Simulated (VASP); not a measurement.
A run of VASP 6.6.1:

INCAR

```
  PREC = Accurate
  ENCUT = 520
  EDIFF = 1E-7
  ISMEAR = -1
  SIGMA = 0.05
  LREAL = False
  LASPH = True
  NELM = 150
  ALGO = Normal
  ISIF = 2
  LWAVE = False
  LCHARG = True
  ISPIN = 2
  MAGMOM = 0.5 -0.5
  LORBIT = 11
  LMAXMIX = 4
  GGA = B5
  ALDAX = 1.0
  AGGAX = 1.0
  AGGAC = 1.0
  ALDAC = 0.0
  LVHAR = True
  NBANDS = 21
  KPAR = 4
```

Contents of KPOINTS:

```
Automatic mesh
0
Gamma
  20 20 19
```

The input POSCAR:

```
Pd
1.0
   -2.9628072128      3.3696622978      1.3435437133
    3.3696622978     -2.9628072128      1.3435437133
    1.9151276262      1.9151276262     -0.5983878801
Pd
2
Direct
    0.0077423408      0.9922576592      1.0000000000
    0.7422576592      0.2577423408      0.5000000000
```

Potentials or basis: VASP PAW PBE potentials, release 64 (Pd).

Run with:

```bash
$ cat potpaw_PBE.64/Pd/POTCAR > POTCAR
$ mpirun -np 4 vasp_std > vasp.out
```

Hardware: 4 MPI ranks on Intel(R) Xeon(R) Platinum 8259CL CPU @ 2.50GHz (Skylake/Cascade Lake) (shared host).

Q: Estimate the wall time of this run.

A: Wall time 10 min on 4 MPI ranks on Intel(R) Xeon(R) Platinum 8259CL CPU @ 2.50GHz (Skylake/Cascade Lake), with other jobs on the host, peak memory 1.7 GiB a rank. Counts: scf iterations 12, k points 2001.
